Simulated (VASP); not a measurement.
# Si (Pm-3n) in VASP: a series of runs, part 3 of 3

VASP 6.6.1. The steps go on from the part before.

### Step 5. Relaxation of cell and atoms, r2SCAN

This run uses another cell than the first one, of 20.44 Å³/atom.

POSCAR reads:

```
Si
1.0
    5.4680853894      0.0000000000      0.0000000000
    0.0000000000      5.4680853894      0.0000000000
    0.0000000000      0.0000000000      5.4680853894
Si
8
Direct
    0.5000000000      0.5000000000      0.5000000000
    0.0000000000      0.0000000000      0.0000000000
    0.2500000000      0.0000000000      0.5000000000
    0.5000000000      0.2500000000      0.0000000000
    0.5000000000      0.7500000000      0.0000000000
    0.7500000000      0.0000000000      0.5000000000
    0.0000000000      0.5000000000      0.7500000000
    0.0000000000      0.5000000000      0.2500000000
```

INCAR.step1 reads:

```
SYSTEM = Si
PREC     = Accurate       ! precision mode
ENCUT    = 600            ! plane-wave cutoff, eV
ISMEAR   = 0              ! smearing method
SIGMA    = 0.1            ! smearing width, eV
LREAL    = .False.        ! projectors in reciprocal space
LASPH    = .True.         ! aspherical terms in the spheres
NELM     = 100            ! most SCF steps
GGA      = PE             ! functional
ALGO     = Normal         ! electronic algorithm
EDIFF    = 1E-4           ! SCF threshold, eV
LWAVE    = .True.         ! write WAVECAR
LCHARG   = .False.        ! write CHGCAR
```

INCAR.step2 reads:

```
SYSTEM = Si
PREC     = Accurate       ! precision mode
ENCUT    = 600            ! plane-wave cutoff, eV
EDIFF    = 1E-6           ! SCF threshold, eV
ISMEAR   = 0              ! smearing method
SIGMA    = 0.1            ! smearing width, eV
LREAL    = .False.        ! projectors in reciprocal space
LASPH    = .True.         ! aspherical terms in the spheres
NELM     = 100            ! most SCF steps
ALGO     = Normal         ! electronic algorithm
ISIF     = 3              ! what is computed and relaxed
LWAVE    = .False.        ! write WAVECAR
LCHARG   = .False.        ! write CHGCAR
METAGGA  = R2SCAN         ! meta-GGA
LMIXTAU  = .True.       
IBRION   = 2              ! ionic algorithm
NSW      = 90             ! ionic steps
EDIFFG   = -0.04          ! ionic threshold
ISTART   = 1
```

KPOINTS reads:

```
Automatic mesh
0
Gamma
  4 4 4
  0 0 0
```

Potentials or basis: VASP PAW PBE potentials, release 64 (Si).

The run is started by

```bash
$ cat potpaw_PBE.64/Si/POTCAR > POTCAR
$ cp INCAR.step1 INCAR
$ mpirun -np 1 vasp_std > vasp.out
$ cp INCAR.step2 INCAR
$ mpirun -np 1 vasp_std > vasp.out
```

OUTCAR:

```text
SYSTEM = Si
   PREC = Accurate
   ENCUT = 600
   EDIFF = 1E-6
   ISMEAR = 0
   LREAL = .False.
   LASPH = .True.
   NELM = 100
   ISIF = 3
   METAGGA = R2SCAN
   IBRION = 2
   NSW = 90
   EDIFFG = -0.04
   ISTART = 1

 ion  position               nearest neighbor table
   1  0.500  0.500  0.500-   3 3.06   4 3.06   5 3.06   6 3.06   7 3.06   8 3.06   4 3.06   5 3.06
                             3 3.06   6 3.06   7 3.06   8 3.06
   2  0.000  0.000  0.000-   3 3.06   4 3.06   5 3.06   6 3.06   7 3.06   8 3.06   3 3.06   6 3.06
                             7 3.06   8 3.06   4 3.06   5 3.06
   3  0.250  0.000  0.500-   6 2.73   6 2.73   1 3.06   2 3.06   1 3.06   2 3.06
   4  0.500  0.250  0.000-   5 2.73   5 2.73   1 3.06   1 3.06   2 3.06   2 3.06
   5  0.500  0.750  0.000-   4 2.73   4 2.73   1 3.06   1 3.06   2 3.06   2 3.06
   6  0.750  0.000  0.500-   3 2.73   3 2.73   1 3.06   2 3.06   1 3.06   2 3.06
   7  0.000  0.500  0.750-   8 2.73   8 2.73   1 3.06   2 3.06   2 3.06   1 3.06
   8  0.000  0.500  0.250-   7 2.73   7 2.73   1 3.06   2 3.06   2 3.06   1 3.06

  LATTYP: Found a simple cubic cell.
 ALAT       =     5.4680853894

  Lattice vectors:

 A1 = (   5.4680853894,   0.0000000000,   0.0000000000)
 A2 = (   0.0000000000,   5.4680853894,   0.0000000000)
 A3 = (   0.0000000000,   0.0000000000,   5.4680853894)

Analysis of symmetry for initial positions (statically):
=====================================================================
 Subroutine PRICEL returns:
 Original cell was already a primitive cell.

 Routine SETGRP: Setting up the symmetry group for a
 simple cubic supercell.

 Subroutine GETGRP returns: Found 48 space group operations
 (whereof 24 operations were pure point group operations)
 out of a pool of 48 trial point group operations.

The static configuration has the point symmetry T_h .
 The point group associated with its full space group is O_h .

Analysis of symmetry for dynamics (positions and initial velocities):
=====================================================================
 Subroutine PRICEL returns:
 Original cell was already a primitive cell.

 Routine SETGRP: Setting up the symmetry group for a
 simple cubic supercell.

 Subroutine GETGRP returns: Found 48 space group operations
 (whereof 24 operations were pure point group operations)
[... 130 lines left out ...]
   LRPA    =     F    only Hartree local field effects (RPA)
 conjugate gradient relaxation of ions
 non-spin polarized calculation
 Gauss-broadening in eV      SIGMA  =   0.10
  energy-cutoff  :      600.00
  volume of cell :      163.50
 maximum number of plane-waves:      5520
 NGX is ok and might be reduce to    48

--------------------------------------- Ionic step        1  -------------------------------------------

 number of electron      31.9999998 magnetization

 Free energy of the ion-electron system (eV)
  ---------------------------------------------------
  ext. energy  EPLUGINS =         0.00000000
  ---------------------------------------------------
  free energy    TOTEN  =       -60.46366535 eV

  energy without entropy =      -60.42046498  energy(sigma->0) =      -60.44206516

------------------------ aborting loop because EDIFF is reached ----------------------------------------

  FORCE on cell =-STRESS in cart. coord.  units (eV):
  Direction    XX          YY          ZZ          XY          YZ          ZX
  --------------------------------------------------------------------------------------
  -------------------------------------------------------------------------------------
  Total      -14.7804862    -14.7804862    -14.7804862      0.0000000     -0.0000000      0.0000000
  in kB     -144.8416421   -144.8416421   -144.8416421      0.0000000     -0.0000000      0.0000000
  external PRESSURE =    -144.8416421 kB  Pullay stress =       0.0000000 kB
[... 29 lines left out ...]
--------------------------------------- Ionic step        2  -------------------------------------------

 number of electron      31.9999999 magnetization

 E-fermi :   9.3211     XC(G=0): -11.7097

 val. band max:        9.3200930589   @ k =   0.5000   0.0000   0.0000
 cond. band min:       9.3855801588   @ k =   0.5000   0.5000   0.0000
 fundamental gap:      0.0654870999
 Fermi energy:         9.3210527135

 k-point     1 :       0.0000    0.0000    0.0000
  band No.  band energies     occupation
      1      -5.4338      2.00000
      2       0.1615      2.00000
      3       0.1615      2.00000
      4       0.2189      2.00000
      5       1.3048      2.00000
      6       1.3048      2.00000
[... 312 lines left out ...]
--------------------------------------- Ionic step        4  -------------------------------------------

 number of electron      32.0000001 magnetization

 Free energy of the ion-electron system (eV)
  ---------------------------------------------------
  ext. energy  EPLUGINS =         0.00000000
  ---------------------------------------------------
  free energy    TOTEN  =       -63.52490820 eV

  energy without entropy =      -63.51370161  energy(sigma->0) =      -63.51930491

 E-fermi :  10.4570     XC(G=0): -12.0845

 val. band max:       10.3761245011   @ k =   0.5000   0.2500   0.2500
 cond. band min:      10.6185488114   @ k =   0.5000   0.5000   0.0000
 fundamental gap:      0.2424243103
 Fermi energy:        10.4570055109

 k-point     1 :       0.0000    0.0000    0.0000
  band No.  band energies     occupation
      1      -5.1446      2.00000
      2       0.8772      2.00000
      3       0.8772      2.00000
      4       0.9109      2.00000
      5       1.8547      2.00000
      6       1.8547      2.00000
[... 264 lines left out ...]
  FREE ENERGIE OF THE ION-ELECTRON SYSTEM (eV)
  ---------------------------------------------------
  free  energy   TOTEN  =       -63.5249082035 eV

  energy  without entropy=      -63.5137016111  energy(sigma->0) =      -63.51930491

 reached required accuracy - stopping structural energy minimisation
```

OSZICAR.step1:

```text
N       E                     dE             d eps       ncg     rms          rms(c)
DAV:   1     0.726700619438E+02    0.72670E+02   -0.13026E+04   420   0.139E+03
DAV:   2    -0.291071785033E+02   -0.10178E+03   -0.95047E+02   502   0.163E+02
DAV:   3    -0.359035039903E+02   -0.67963E+01   -0.64803E+01   592   0.351E+01
DAV:   4    -0.360404786252E+02   -0.13697E+00   -0.13476E+00   522   0.545E+00
DAV:   5    -0.360427790640E+02   -0.23004E-02   -0.22966E-02   521   0.708E-01    0.413E+00
DAV:   6    -0.359485930313E+02    0.94186E-01   -0.41641E-02   524   0.973E-01    0.223E+00
DAV:   7    -0.359008970449E+02    0.47696E-01   -0.73246E-02   490   0.126E+00    0.259E-01
DAV:   8    -0.359010251801E+02   -0.12814E-03   -0.27275E-03   566   0.272E-01    0.588E-02
DAV:   9    -0.359010316233E+02   -0.64432E-05   -0.32670E-05   353   0.364E-02
   1 F= -.35901032E+02 E0= -.35875360E+02  d E =-.513432E-01
```

It took 19 min on 1 thread of AMD EPYC 7R13, shared host; peak memory 0.33 GiB.

What came out:

```
Free energy                           : -63.5249 eV
Relaxed volume                        : 14.20 Å³/atom
Relaxed cell                          : a = 4.843 Å, b = 4.843 Å, c = 4.843 Å, α = 90.00°, β = 90.00°, γ = 90.00°
Space group after relaxing (to 0.1 Å) : Pm-3n (No. 223)
Energy gained by relaxing             : 382.7 meV/atom
Ionic steps                           : 4
Pressure after relaxing               : 0.2 GPa
Band gap on the k mesh                : zero (bands 16 and 17 overlap by 3.23 eV)
```

Step by step:
| step | energy change (eV) | largest force (eV/Å) | pressure (GPa) | volume (Å³) |
| --- | --- | --- | --- | --- |
| 1 | 0.0000 | 0.0000 | -14.48 | 163.50 |
| 2 | -2.8666 | 0.0000 | -5.81 | 123.56 |
| 3 | -3.0585 | 0.0000 | -0.85 | 114.94 |
| 4 | -3.0612 | 0.0000 | 0.18 | 113.62 |

Final structure:
```xyz
8
Lattice="4.8434 0.0000 0.0000 0.0000 4.8434 0.0000 0.0000 0.0000 4.8434" Properties=species:S:1:pos:R:3 pbc="T T T"
Si    2.4217    2.4217    2.4217
Si    4.8434    0.0000    4.8434
Si    1.2109    0.0000    2.4217
Si    2.4217    1.2109    0.0000
Si    2.4217    3.6326    0.0000
Si    3.6326    4.8434    2.4217
Si    4.8434    2.4217    3.6326
Si    4.8434    2.4217    1.2109
```

Caveat: the volume moved by over 15 % at a fixed basis, so the end points are rough; the PAW data sets were made with another functional, which shifts forces and pressure a little.

### Step 6. Overview

| task | cell | k mesh | cutoff (eV) | gap on the mesh (eV) | pressure (GPa) |
| --- | --- | --- | --- | --- | --- |
| single point | a = 4.846 Å, 8 atoms | 4 × 4 × 4 | 520 | none | 0.1 |
| single point | a = 5.468 Å, 8 atoms | 4 × 4 × 4 | 520 | none | -14.5 |
| single point | a = 4.837 Å, 8 atoms | 8 × 8 × 8 | 520 | none | 0.1 |
| relaxation of cell and atoms | relaxed from a = 5.468 Å, 8 atoms | 4 × 4 × 4 | 600 | none | 0.2 |

Alike in all rows: level r2SCAN; potentials or basis VASP PAW PBE potentials, release 64 (Si); no spin polarisation; smearing gaussian 0.1 eV.

Caveats: the PAW data sets were made with another functional, which shifts forces and pressure a little; the cell stands under tension (at least some runs); the volume moved by over 15 % at a fixed basis, so the end points are rough (at least some runs).

Total energies depend on the potentials used, so only differences within one code and one set of settings carry meaning.

The gap in the log of VASP goes by the Fermi energy; the results here count the filled bands.